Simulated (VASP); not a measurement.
Write the native input for VASP 6.6.1 that does the following.

```
Task                   : relaxation of shape and atoms at fixed volume
Functional             : PBE
Potentials or basis    : VASP PAW PBE potentials, release 64 (Ge_d, Sb, Te)
Cutoff                 : 500 eV
k mesh                 : 12 × 12 × 2
Occupations            : gaussian, width 0.02 eV
Spin                   : no spin polarisation
Dipole correction      : no
Further INCAR settings : ALGO = Normal; EDIFF = 1e-07; IBRION = 2; EDIFFG = -0.01; NSW = 50; ISIF = 4
```

The structure of GeSb4Te7 lies in POSCAR:

```
GeSb4Te7
1.0
    4.2322154523      0.0000000000      0.0000000000
   -2.1161077261      3.6652060960      0.0000000000
    0.0000000000      0.0000000000     23.2999375406
Ge Sb Te
1 4 7
Direct
    0.0000000000      0.0000000000      0.5000000000
    0.6666666667      0.3333333333      0.9160194829
    0.3333333333      0.6666666667      0.3441467629
    0.3333333333      0.6666666667      0.0839805171
    0.6666666667      0.3333333333      0.6558532371
    0.3333333333      0.6666666667      0.8430961356
    0.6666666667      0.3333333333      0.1569038644
    0.0000000000      0.0000000000      0.7285491842
    0.6666666667      0.3333333333      0.4290002047
    0.3333333333      0.6666666667      0.5709997953
    0.0000000000      0.0000000000      0.0000000000
    0.0000000000      0.0000000000      0.2714508158
```

These files were run (other wordings do the same):

INCAR

```
SYSTEM = GeSb4Te7
ALGO     = Normal         ! electronic algorithm
EDIFF    = 1E-7           ! SCF threshold, eV
EDIFFG   = -0.01          ! ionic threshold
ENCUT    = 500            ! plane-wave cutoff, eV
GGA      = PE             ! functional
GGA_COMPAT= .FALSE.      
IBRION   = 2              ! ionic algorithm
ISIF     = 4              ! what is computed and relaxed
ISMEAR   = 0              ! smearing method
LASPH    = .TRUE.         ! aspherical terms in the spheres
LCHARG   = .FALSE.        ! write CHGCAR
LREAL    = .FALSE.        ! projectors in reciprocal space
LWAVE    = .FALSE.        ! write WAVECAR
NELM     = 120            ! most SCF steps
NELMIN   = 4            
NSW      = 50             ! ionic steps
PREC     = Accurate       ! precision mode
SIGMA    = 0.02           ! smearing width, eV
```

KPOINTS

```
k-points
0
G
  12 12 2
  0 0 0
```

Potentials or basis: VASP PAW PBE potentials, release 64 (Ge_d, Sb, Te).

The run is started by

```bash
$ cat potpaw_PBE.64/Ge_d/POTCAR potpaw_PBE.64/Sb/POTCAR potpaw_PBE.64/Te/POTCAR > POTCAR
$ mpirun -np 1 vasp_std > vasp.out
```

It gave:

```json
{
 "Energy gained by relaxing": "1.8 meV/atom",
 "Ionic steps": "13",
 "Pressure after relaxing": "3.1 GPa",
 "Largest force after relaxing": "0.008 eV/Å",
 "Band gap on the k mesh": "zero (filled and empty bands touch)"
}
```

Caveat: spin-orbit coupling is left out, which moves the levels of the heavy elements.

Run time: 110 min on 1 thread of Intel(R) Xeon(R) Platinum 8259CL CPU @ 2.50GHz (Skylake/Cascade Lake), on a shared host, peak memory 0.84 GiB.
